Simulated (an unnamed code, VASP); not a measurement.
**SiC: VASP beside the unnamed code**

```
Si C
1.0
     0.00000    2.04581    2.45497
     2.04581    0.00000    2.45497
     2.04581    2.04581    0.00000
Si C
1 1
Direct
  0.00000 0.00000 0.00000
  0.75000 0.75000 0.75000
```

Alike in both runs: task single point; functional r2SCAN; k mesh 12 × 12 × 12; occupations gaussian, width 0.05 eV; no spin polarisation.

|  | VASP | unnamed code |
| --- | --- | --- |
| version | VASP 6.6.1 | unnamed code |
| potentials or method | VASP PAW PBE potentials, release 64 (Si, C) | scalar-relativistic, plane waves, PAW |
| plane-wave cutoff (eV) | 520 | 500 |
| valence electrons in the cell | 8 | 8 |

|  | VASP | unnamed code | unnamed code less VASP |
| --- | --- | --- | --- |
| gap on the k mesh at the Fermi level (eV) | 0.60 | 0.59 | -0.010 |
| least direct gap on the mesh (eV) | 3.53 | 3.52 | -0.010 |
| pressure (GPa) | -0.5 | -0.4 | +0.16 |
| traceless stress, the component that is largest in VASP (GPa) | -47.66 | -47.53 | +0.134 |

VASP's potentials were made for PBE, not for r2SCAN. The functional is the same, so the differences come from potentials, cutoffs and numerics.

How long it took:

|  | VASP | unnamed code |
| --- | --- | --- |
| wall time | not given | 6.7 s |
| run on | 1 core | 1 thread |
| processor | Intel Xeon 6975P-C (Granite Rapids) | Intel Xeon at 2.7 GHz |
| launch command | `mpirun -np 1 vasp_std > vasp.out` | `dft run input.yaml --threads 1 --pin off --max-ram 2560MiB --backend cpu --events-out ev --progress --plain --runs-dir out` |

Each time is that of a single run on a shared host, so it is rough. A run may also have computed things that aren't shown. The unnamed code was a development build.
